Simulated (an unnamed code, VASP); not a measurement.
# One calculation of W, two programs

```
W
1.0
     5.07868    0.00000    0.00000
     0.00000    5.07868    0.00000
     0.00000    0.00000    5.07868
W
8
Direct
  0.00000 0.00000 0.00000
  0.50000 0.50000 0.50000
  0.00000 0.50000 0.25000
  0.00000 0.50000 0.75000
  0.25000 0.00000 0.50000
  0.75000 0.00000 0.50000
  0.50000 0.75000 0.00000
  0.50000 0.25000 0.00000
```

Alike in both runs: task relaxation of cell and atoms; functional LDA; k mesh 8 × 8 × 8; occupations gaussian, width 0.1 eV; no spin polarisation.

```csv
,VASP,unnamed code
version,VASP 6.6.1,unnamed code
potentials or method,"VASP PAW LDA potentials, release 64 (W_sv)","scalar-relativistic, plane waves, PAW"
plane-wave cutoff (eV),600,420
valence electrons in the cell,112,112
```

VASP gave:

```
gap on the k mesh at the Fermi level, each at its own relaxed structure (eV)  : none
relaxed volume (Å³/atom)                                                      : 15.75
relaxed length of the cell vector where the two differ most in proportion (Å) : 5.013
```

Q: What did the unnamed code give for the same quantities?

A: gap on the k mesh at the Fermi level, each at its own relaxed structure (eV): none; relaxed volume (Å³/atom): 15.65; relaxed length of the cell vector where the two differ most in proportion (Å): 5.002.

LDA's correlation is that of Perdew and Zunger in VASP and of Perdew and Wang (1992) in the unnamed code. A gap of «none» marks a metal or a gap that the smearing closes.

Spin-orbit coupling is off throughout.

How long it took:

- unnamed code: 91 s of wall time on 2 threads of an AMD EPYC (Zen 3), started by `dft run input.yaml --threads 2 --pin off --max-ram 5120MiB --backend cpu --events-out ev --progress --plain --runs-dir out`.

Each run was timed once on a host shared with other jobs, which can slow it. The unnamed code's time covers its whole relaxation, of 5 steps. The unnamed code was a development build. These times show the scale of the cost.
